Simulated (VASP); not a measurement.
KMgF3: single point with LDA

Crystal: KMgF3.

```
CELL_PARAMETERS angstrom
3.98590 0.00000 0.00000
0.00000 3.98590 0.00000
0.00000 0.00000 3.98590
ATOMIC_POSITIONS crystal
K 0.50000 0.50000 0.50000
Mg 0.00000 0.00000 0.00000
F 0.50000 0.00000 0.00000
F 0.00000 0.50000 0.00000
F 0.00000 0.00000 0.50000
```

| Quantity | Value |
| --- | --- |
| Program | VASP 6.6.1 |
| Task | single point |
| Functional | LDA |
| Potentials or basis | VASP PAW LDA potentials, release 64 (K_sv, Mg, F) |
| Cutoff | 600 eV |
| k mesh | 4 × 4 × 4 |
| Occupations | gaussian, width 0.01 eV |
| Spin | no spin polarisation |

The pressure is -5.4 GPa. The band gap on the k mesh is 6.96 eV (least direct gap 7.28 eV).

Levels at points of the mesh, in eV from the valence-band top:
| k point | band 13 | band 14 | band 15 | band 16 | band 17 | band 18 | band 19 | band 20 |
| --- | --- | --- | --- | --- | --- | --- | --- | --- |
| (0.00, 0.00, 0.00) | -0.64 | -0.33 | -0.33 | -0.33 | 6.96 | 9.78 | 9.78 | 12.03 |
| (0.50, 0.00, 0.00) | -0.88 | -0.88 | -0.54 | -0.54 | 9.79 | 10.12 | 10.86 | 12.64 |
| (0.50, 0.50, 0.00) | -1.08 | -0.92 | -0.92 | -0.02 | 10.68 | 11.43 | 12.26 | 12.26 |
| (0.50, 0.50, 0.50) | -1.14 | 0.00 | 0.00 | 0.00 | 10.17 | 10.17 | 10.17 | 13.57 |

Run time: 15 s on 1 thread of Intel(R) Xeon(R) Processor (Emerald Rapids), on a shared host, peak memory 0.16 GiB.

Caveat: the cell stands under tension. As with any semilocal functional, this LDA gap is likely too small.
